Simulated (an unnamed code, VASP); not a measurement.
## One calculation of BN, two programs

```
CELL_PARAMETERS angstrom
2.30596 0.00000 0.00000
-1.15298 2.15498 0.00000
0.00000 0.00000 6.97137
ATOMIC_POSITIONS crystal
B 0.32345 0.64690 0.25000
B 0.67655 0.35310 0.75000
N 0.35005 0.70009 0.75000
N 0.64995 0.29991 0.25000
```

Change from the starting cell: normal strain along x -0.0733, normal strain along z +0.0733.

Alike in both runs: functional LDA; k mesh 12 × 12 × 4; occupations gaussian, width 0.05 eV; no spin polarisation.

The unnamed code relaxed the structure, and its values are those at the end. VASP's run is a single point on that final structure, the one shown.

|  | VASP | unnamed code |
| --- | --- | --- |
| version | VASP 6.6.1 | unnamed code |
| potentials or method | VASP PAW LDA potentials, release 64 (B, N), cutoff 520 eV | scalar-relativistic, plane waves, PAW |
| valence electrons in the cell | 16 | 16 |

```csv
,VASP,unnamed code,unnamed code less VASP
gap on the k mesh at the Fermi level (eV),3.92,3.94,+0.015
least direct gap on the mesh (eV),4.84,4.85,+0.006
pressure (GPa),31.9,31.3,-0.61
rms of the force components (eV/Å),0.006,0.002,-0.0039
```

LDA's correlation is that of Perdew and Zunger in VASP and of Perdew and Wang (1992) in the unnamed code. Both programs put the cell under a high pressure, so it lies far from rest at this level. The unnamed code's warnings: stress scf threshold loose.

Time and hardware:

|  | unnamed code | VASP |
| --- | --- | --- |
| wall time | 9.3 s | not given |
| run on | 1 thread | 1 core |
| processor | Intel Xeon 6975P-C (Granite Rapids) | Intel Xeon Platinum 8559C (Emerald Rapids) |
| launch command | `dft run input.yaml --threads 1 --pin off --max-ram 2048MiB --backend cpu --events-out ev --progress --plain --runs-dir out` | `mpirun -np 1 vasp_std > vasp.out` |

Each run was timed once on a shared host, so it is rough. The unnamed code's time covers its whole relaxation, of 5 steps. The unnamed code was a development build. These times show the scale of the cost.
